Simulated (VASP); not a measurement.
# PtSe2 (P-3m1) in VASP: notebook

The runs below take PtSe2 through single point, with PBEsol.

Program: VASP 6.6.1. These are calculated values, not measurements. Logs are shortened: lines on timing, memory, paths and dates and some standing lists are left out, and cuts for length are marked.

## (1) The cell of the first run

Symmetry: P-3m1, No. 164, trigonal system. Conventional cell: a = 3.708 Å, b = 3.708 Å, c = 5.849 Å, α = 90.00°, β = 90.00°, γ = 120.00°. Pt (site symmetry -3m) has 6 Se at 2.50 Å within 3.3 Å. Se (site symmetry 3m) has 3 Pt at 2.50 Å and 3 Se at 3.35 Å within 3.4 Å.

## (2) Single point, PBEsol

INCAR

```
SYSTEM = PtSe2
ALGO     = Normal         ! electronic algorithm
EDIFF    = 1E-6           ! SCF threshold, eV
ENCUT    = 500            ! plane-wave cutoff, eV
GGA      = PS             ! functional
GGA_COMPAT= .FALSE.      
ISIF     = 2              ! what is computed and relaxed
ISMEAR   = 0              ! smearing method
LASPH    = .TRUE.         ! aspherical terms in the spheres
LCHARG   = .FALSE.        ! write CHGCAR
LREAL    = .FALSE.        ! projectors in reciprocal space
LWAVE    = .FALSE.        ! write WAVECAR
NBANDS   = 18             ! bands
NELM     = 120            ! most SCF steps
PREC     = Accurate       ! precision mode
SIGMA    = 0.1            ! smearing width, eV
```

KPOINTS

```
k-points
0
G
  6 6 4
  0 0 0
```

POSCAR

```
PtSe2
1.0
    3.7082278700      0.0000000000      0.0000000000
   -1.8541139300      3.2114195400      0.0000000000
    0.0000000000      0.0000000000      5.8486069200
Pt Se
1 2
Direct
    0.0000000000      0.0000000000      0.0000000000
    0.6666666700      0.3333333300      0.7796640600
    0.3333333300      0.6666666700      0.2203359400
```

Potentials or basis: VASP PAW PBE potentials, release 64 (Pt, Se).

Command:

```console
$ cat potpaw_PBE.64/Pt/POTCAR potpaw_PBE.64/Se/POTCAR > POTCAR
$ mpirun -np 1 vasp_std > vasp.out
```

OUTCAR:

```text
SYSTEM = PtSe2
   EDIFF = 1E-6
   ENCUT = 500
   GGA = PS
   ISIF = 2
   ISMEAR = 0
   LASPH = .TRUE.
   LREAL = .FALSE.
   NELM = 120
   PREC = Accurate

 ion  position               nearest neighbor table
   1  0.000  0.000  0.000-   2 2.50   3 2.50   3 2.50   2 2.50   2 2.50   3 2.50
   2  0.667  0.333  0.780-   1 2.50   1 2.50   1 2.50
   3  0.333  0.667  0.220-   1 2.50   1 2.50   1 2.50

  LATTYP: Found a hexagonal cell.
 ALAT       =     3.7082278700
 C/A-ratio  =     1.5771972826

  Lattice vectors:

 A1 = (   3.7082278700,   0.0000000000,   0.0000000000)
 A2 = (  -1.8541139300,   3.2114195400,   0.0000000000)
 A3 = (   0.0000000000,   0.0000000000,   5.8486069200)

Analysis of symmetry for initial positions (statically):
=====================================================================
 Subroutine PRICEL returns:
 Original cell was already a primitive cell.

 Routine SETGRP: Setting up the symmetry group for a
 hexagonal supercell.

 Subroutine GETGRP returns: Found 12 space group operations
 (whereof 12 operations were pure point group operations)
 out of a pool of 24 trial point group operations.

The static configuration has the point symmetry D_3d.

Analysis of symmetry for dynamics (positions and initial velocities):
=====================================================================
 Subroutine PRICEL returns:
 Original cell was already a primitive cell.

 Routine SETGRP: Setting up the symmetry group for a
 hexagonal supercell.

 Subroutine GETGRP returns: Found 12 space group operations
 (whereof 12 operations were pure point group operations)
 out of a pool of 24 trial point group operations.

The dynamic configuration has the point symmetry D_3d.

 Subroutine INISYM returns: Found 12 space group operations
 (whereof 12 operations are pure point group operations),
 and found     1 'primitive' translations

----------------------------------------------------------------------------------------

                                     Primitive cell

  volume of cell :      69.6492

  direct lattice vectors                    reciprocal lattice vectors
     3.708227870  0.000000000  0.000000000     0.269670591  0.155694388  0.000000000
    -1.854113930  3.211419540  0.000000000     0.000000000  0.311388776  0.000000000
     0.000000000  0.000000000  5.848606920     0.000000000  0.000000000  0.170980887

  length of vectors
     3.708227870  3.708227869  5.848606920     0.311388776  0.311388776  0.170980887

  position of ions in fractional coordinates (direct lattice)
     0.000000000  0.000000000  0.000000000
     0.666666670  0.333333330  0.779664060
     0.333333330  0.666666670  0.220335940

  ion indices of the primitive-cell ions
   primitive index   ion index
                 1           1
                 2           2
                 3           3

----------------------------------------------------------------------------------------

 KPOINTS: k-points

Automatic generation of k-mesh.
 Grid dimensions read from file:
 generate k-points for:    6    6    4

 Generating k-lattice:

  Cartesian coordinates                     Fractional coordinates (reciprocal lattice)
     0.044945098  0.025949065  0.000000000     0.166666667  0.000000000  0.000000000
     0.000000000  0.051898129  0.000000000     0.000000000  0.166666667  0.000000000
     0.000000000  0.000000000  0.042745222     0.000000000  0.000000000  0.250000000

  Length of vectors
     0.051898129  0.051898129  0.042745222

  Shift w.r.t. Gamma in fractional coordinates (k-lattice)
     0.000000000  0.000000000  0.000000000

 Subroutine IBZKPT returns following result:
 ===========================================

 Found     24 irreducible k-points:

 Following reciprocal coordinates:
            Coordinates               Weight
  0.000000  0.000000  0.000000      1.000000
  0.166667 -0.000000  0.000000      6.000000
  0.333333 -0.000000  0.000000      6.000000
  0.500000 -0.000000  0.000000      3.000000
  0.166667  0.166667  0.000000      6.000000
  0.333333  0.166667  0.000000     12.000000
[... 16 lines left out ...]
  0.333333  0.166667  0.500000     12.000000
  0.333333  0.333333  0.500000      2.000000
   k-points           NKPTS =     24   k-points in BZ     NKDIM =     24   number of bands    NBANDS=     18
   number of dos      NEDOS =    301   number of ions     NIONS =      3
   total plane-waves  NPLWV =  37632
   dimension x,y,z NGX =    28 NGY =   28 NGZ =   48
   dimension x,y,z NGXF=    56 NGYF=   56 NGZF=   96
   ions per type =               1   2
   NGX,Y,Z   is equivalent  to a cutoff of  12.55, 12.55, 13.64 a.u.
   NGXF,Y,Z  is equivalent  to a cutoff of  25.11, 25.11, 27.29 a.u.
 SYSTEM =  PtSe2
   PREC   = accura    normal or accurate (medium, high low for compatibility)
   ISTART =      0    job   : 0-new  1-cont  2-samecut
   ICHARG =      2    charge: 1-file 2-atom 10-const
   ISPIN  =      1    spin polarized calculation?
   LNONCOLLINEAR =      F non collinear calculations
   LSORBIT =      F    spin-orbit coupling
   LASPH  =      T    aspherical Exc in radial PAW
   ENCUT  =  500.0 eV  36.75 Ry    6.06 a.u.   6.76  6.76 10.66*2*pi/ulx,y,z
   NELM   =    120;   NELMIN=  2; NELMDL= -5     # of ELM steps
   EDIFF  = 0.1E-05   stopping-criterion for ELM
   LREAL  =      F    real-space projection
   EDIFFG = 0.1E-04   stopping-criterion for IOM
   NSW    =      0    number of steps for IOM
   IBRION =     -1    ionic relax: 0-MD 1-quasi-New 2-CG
   NFREE  =      0    steps in history (QN), initial steepest desc. (CG)
   ISIF   =      2    stress and relaxation
   ISYM   =      2    0-nonsym 1-usesym 2-fastsym
   POTIM  = 0.5000    time-step for ionic-motion
   TEBEG  =    0.0;   TEEND  =   0.0 temperature during run
   PSTRESS=    0.0 pullay stress
   NELECT =      22.0000    total number of electrons
   NUPDOWN=      -1.0000    fix difference up-down
   EMIN   =  10.00;   EMAX   =-10.00  energy-range for DOS
   EFERMI =   0.00;   METHOD = LEGACY
   ISMEAR =     0;   SIGMA  =   0.10  broadening in eV -4-tet -1-fermi 0-gaus
   EFERMI_NEDOS =   21; number of points for ismear=-14 and -15
   IALGO  =     38    algorithm
   IMIX   =      4    mixing-type and parameters
     AMIX     =   0.40;   BMIX     =  1.00
     AMIX_MAG =   1.60;   BMIX_MAG =  1.00
  volume/ion in A,a.u.               =      23.22       156.67
  Fermi-wavevector in a.u.,A,eV,Ry     =   1.114920  2.106894 16.912680  1.243047
  Thomas-Fermi vector in A             =   2.251520
   LORBIT       =      0    0 simple, 1 ext, 2 COOP (PROOUT), +10 PAW based schemes
   GGA     = PS    functional components
   LHFCALC =     F    Hartree Fock is set to
   AEXX    =    0.0000 exact exchange contribution
   IVDW    =     0    specifies the selected vdW correction
   LEPSILON=     F    determine dielectric tensor
   LRPA    =     F    only Hartree local field effects (RPA)
 non-spin polarized calculation
 Gauss-broadening in eV      SIGMA  =   0.10
  energy-cutoff  :      500.00
  volume of cell :       69.65
 maximum number of plane-waves:      1798
 NGX is ok and might be reduce to    28

 number of electron      21.9999999 magnetization

 Free energy of the ion-electron system (eV)
  ---------------------------------------------------
  ext. energy  EPLUGINS =         0.00000000
  ---------------------------------------------------
  free energy    TOTEN  =       -15.83194450 eV

  energy without entropy =      -15.83194450  energy(sigma->0) =      -15.83194450

 E-fermi :   4.8165     XC(G=0):  -9.9384

 val. band max:        4.4007666157   @ k =   0.1667  -0.0000   0.0000
 cond. band min:       5.2307127762   @ k =   0.0000   0.3333   0.2500
 fundamental gap:      0.8299461606
 Fermi energy:         4.8164766122

 k-point     1 :       0.0000    0.0000    0.0000
  band No.  band energies     occupation
      1     -10.3978      2.00000
      2      -8.2298      2.00000
      3      -1.7292      2.00000
      4      -1.4119      2.00000
      5      -1.4119      2.00000
      6       0.9437      2.00000
[... 10 lines left out ...]
     17      12.2613      0.00000
     18      14.7937      0.00000

 k-point     2 :       0.1667   -0.0000    0.0000
  band No.  band energies     occupation
      1     -10.0951      2.00000
      2      -8.2866      2.00000
      3      -1.4421      2.00000
      4      -1.3032      2.00000
      5      -1.2340      2.00000
      6       0.4476      2.00000
[... 10 lines left out ...]
     17      13.2521      0.00000
     18      13.8488      0.00000

 k-point     3 :       0.3333   -0.0000    0.0000
  band No.  band energies     occupation
      1      -9.3504      2.00000
      2      -8.4273      2.00000
      3      -1.6124      2.00000
      4      -0.9477      2.00000
      5      -0.6705      2.00000
      6      -0.3267      2.00000
[... 10 lines left out ...]
     17      13.2903      0.00000
     18      13.9384      0.00000

 k-point     4 :       0.5000   -0.0000    0.0000
  band No.  band energies     occupation
      1      -8.7586      2.00000
      2      -8.6246      2.00000
      3      -2.3687      2.00000
      4      -0.8890      2.00000
      5      -0.2233      2.00000
      6       0.2415      2.00000
[... 10 lines left out ...]
     17      12.8174      0.00000
     18      14.6269      0.00000

 k-point     5 :       0.1667    0.1667    0.0000
  band No.  band energies     occupation
      1      -9.5664      2.00000
      2      -8.3806      2.00000
      3      -1.1534      2.00000
      4      -1.1165      2.00000
      5      -0.9296      2.00000
      6      -0.0748      2.00000
[... 10 lines left out ...]
     17      12.9716      0.00000
     18      13.1320      0.00000

 k-point     6 :       0.3333    0.1667    0.0000
  band No.  band energies     occupation
      1      -8.8648      2.00000
      2      -8.5197      2.00000
      3      -1.9156      2.00000
      4      -1.0489      2.00000
      5      -0.4055      2.00000
      6       0.0936      2.00000
[... 10 lines left out ...]
     17      13.3579      0.00000
     18      14.2687      0.00000

 k-point     7 :       0.3333    0.3333    0.0000
  band No.  band energies     occupation
      1      -8.5763      2.00000
      2      -8.5763      2.00000
      3      -1.6470      2.00000
      4      -1.1332      2.00000
      5      -1.1332      2.00000
      6       0.3080      2.00000
[... 10 lines left out ...]
     17      13.7424      0.00000
     18      14.5025      0.00000

 k-point     8 :       0.0000    0.0000    0.2500
  band No.  band energies     occupation
      1     -10.3303      2.00000
      2      -8.3810      2.00000
      3      -1.4074      2.00000
      4      -1.4074      2.00000
      5      -1.3734      2.00000
      6       0.9410      2.00000
[... 10 lines left out ...]
     17      12.1698      0.00000
     18      13.6463      0.00000
[... 229 lines left out ...]
     17      12.8655      0.00000
     18      13.2155      0.00000

 k-point    20 :       0.3333   -0.0000    0.5000
  band No.  band energies     occupation
      1      -9.2412      2.00000
      2      -8.5570      2.00000
      3      -1.7602      2.00000
      4      -0.9709      2.00000
      5      -0.9709      2.00000
      6       0.1419      2.00000
[... 10 lines left out ...]
     17      13.8003      0.00000
     18      14.5770      0.00000

 k-point    21 :       0.5000   -0.0000    0.5000
  band No.  band energies     occupation
      1      -8.8114      2.00000
      2      -8.5455      2.00000
      3      -2.4747      2.00000
      4      -0.9316      2.00000
      5      -0.2891      2.00000
      6      -0.1031      2.00000
[... 10 lines left out ...]
     17      13.4538      0.00000
     18      14.4474      0.00000

 k-point    22 :       0.1667    0.1667    0.5000
  band No.  band energies     occupation
      1      -9.4393      2.00000
      2      -8.5540      2.00000
      3      -1.4726      2.00000
      4      -1.1858      2.00000
      5      -0.6156      2.00000
      6       0.1812      2.00000
[... 10 lines left out ...]
     17      13.0084      0.00000
     18      13.1184      0.00000

 k-point    23 :       0.3333    0.1667    0.5000
  band No.  band energies     occupation
      1      -8.8089      2.00000
      2      -8.5653      2.00000
      3      -1.9947      2.00000
      4      -1.1573      2.00000
      5      -0.4918      2.00000
      6       0.2488      2.00000
[... 10 lines left out ...]
     17      12.8441      0.00000
     18      14.0612      0.00000

 k-point    24 :       0.3333    0.3333    0.5000
  band No.  band energies     occupation
      1      -8.5713      2.00000
      2      -8.5713      2.00000
      3      -1.4815      2.00000
      4      -1.2302      2.00000
      5      -1.2302      2.00000
      6       0.3956      2.00000
[... 10 lines left out ...]
     17      12.0899      0.00000
     18      14.8234      0.00000

------------------------ aborting loop because EDIFF is reached ----------------------------------------

  FORCE on cell =-STRESS in cart. coord.  units (eV):
  Direction    XX          YY          ZZ          XY          YZ          ZX
  --------------------------------------------------------------------------------------
  -------------------------------------------------------------------------------------
  Total        0.1889644      0.1889644     -0.1102580      0.0000000      0.0000000      0.0000000
  in kB        4.3468511      4.3468511     -2.5363247      0.0000000      0.0000000      0.0000000
  external PRESSURE =       2.0524592 kB  Pullay stress =       0.0000000 kB

 VOLUME and BASIS-vectors are now :
 -----------------------------------------------------------------------------
  energy-cutoff  :      500.00
  volume of cell :       69.65
      direct lattice vectors                 reciprocal lattice vectors
     3.708227870  0.000000000  0.000000000     0.269670591  0.155694388  0.000000000
    -1.854113930  3.211419540  0.000000000     0.000000000  0.311388776  0.000000000
     0.000000000  0.000000000  5.848606920     0.000000000  0.000000000  0.170980887

 POSITION                                       TOTAL-FORCE (eV/Angst)
 -----------------------------------------------------------------------------------
      0.00000      0.00000      0.00000        -0.000000      0.000000      0.000000
      1.85411      1.07047      4.55995         0.000000      0.000000     -0.109083
     -0.00000      2.14095      1.28866        -0.000000      0.000000      0.109083
 -----------------------------------------------------------------------------------
    total drift:                                0.000000      0.000000      0.000000

  FREE ENERGIE OF THE ION-ELECTRON SYSTEM (eV)
  ---------------------------------------------------
  free  energy   TOTEN  =       -15.8319445002 eV

  energy  without entropy=      -15.8319445000  energy(sigma->0) =      -15.83194450
```

Run time: 31 s. Hardware: 1 thread of Intel Xeon 8481C, shared host; peak memory 0.19 GiB.

Results:

```
Free energy            : -15.8319 eV
Pressure               : 0.2 GPa
Largest force          : 0.109 eV/Å
Band gap on the k mesh : 0.83 eV (least direct gap 1.22 eV)
```

Forces in eV/Å, atoms in the order of the input:
```
Pt   0.000  0.000  0.000
Se   0.000  0.000 -0.109
Se   0.000  0.000  0.109
```

Stress tensor (GPa, compression positive):
```
 0.43  0.00  0.00
 0.00  0.43  0.00
 0.00  0.00 -0.25
```

Levels at points of the mesh, in eV from the valence-band top:
```csv
k point,band 9,band 10,band 11,band 12,band 13,band 14
"(0.00, 0.00, 0.00)",-0.49,-0.49,0.00,2.44,2.44,4.23
"(0.50, 0.00, 0.00)",-2.54,-2.51,-2.45,1.57,2.52,4.71
"(0.00, 0.00, 0.50)",-1.41,-0.59,-0.59,2.67,2.67,5.00
"(0.50, 0.00, 0.50)",-2.59,-2.36,-1.41,2.06,2.06,4.30
```

Caveat: the PAW data sets were made with another functional, which shifts forces and pressure a little; spin-orbit coupling is left out, which moves the levels of the heavy elements; this functional lacks dispersion, which binds layers or chains, so the pressure and a relaxed spacing across them are unreliable. A k mesh can miss the band edges.

[end of part 1 of 2]
